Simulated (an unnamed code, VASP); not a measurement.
## Two plane-wave programs on Re

```xyz
1
Lattice="2.6373 0.0000 0.0000 0.0000 2.6373 0.0000 0.0000 0.0000 2.6373" Properties=species:S:1:pos:R:3 pbc="T T T"
Re    0.0000    0.0000    0.0000
```

Alike in both runs: task single point; functional LDA; k mesh 14 × 14 × 14; occupations fermi-dirac, width 0.1 eV; no spin polarisation.

|  | VASP | unnamed code |
| --- | --- | --- |
| version | VASP 6.6.1 | unnamed code |
| potentials or method | VASP PAW LDA potentials, release 64 (Re), cutoff 520 eV | plane waves (420 eV) with PAW, scalar-relativistic |
| valence electrons in the cell | 7 | 15 |

|  | VASP | unnamed code | unnamed code less VASP |
| --- | --- | --- | --- |
| pressure (GPa) | -26.5 | -26.3 | +0.18 |

LDA's correlation is that of Perdew and Zunger in VASP and of Perdew and Wang (1992) in the unnamed code. VASP's potentials hold 7 valence electrons a cell and the unnamed code's 15, so a difference there can come from the potentials and not from the codes.

Neither program's run includes spin-orbit coupling.

Run times:

|  | VASP | unnamed code |
| --- | --- | --- |
| wall time | not given | 0.96 s |
| run on | 1 core | 2 threads |
| processor | Intel Xeon 8259CL | Arm Neoverse V1 |
| launch command | `mpirun -np 1 vasp_std > vasp.out` | not recorded |

Each time is that of a single run on a shared host, so it is rough. A run may also have computed things that aren't shown. The unnamed code was a development build.
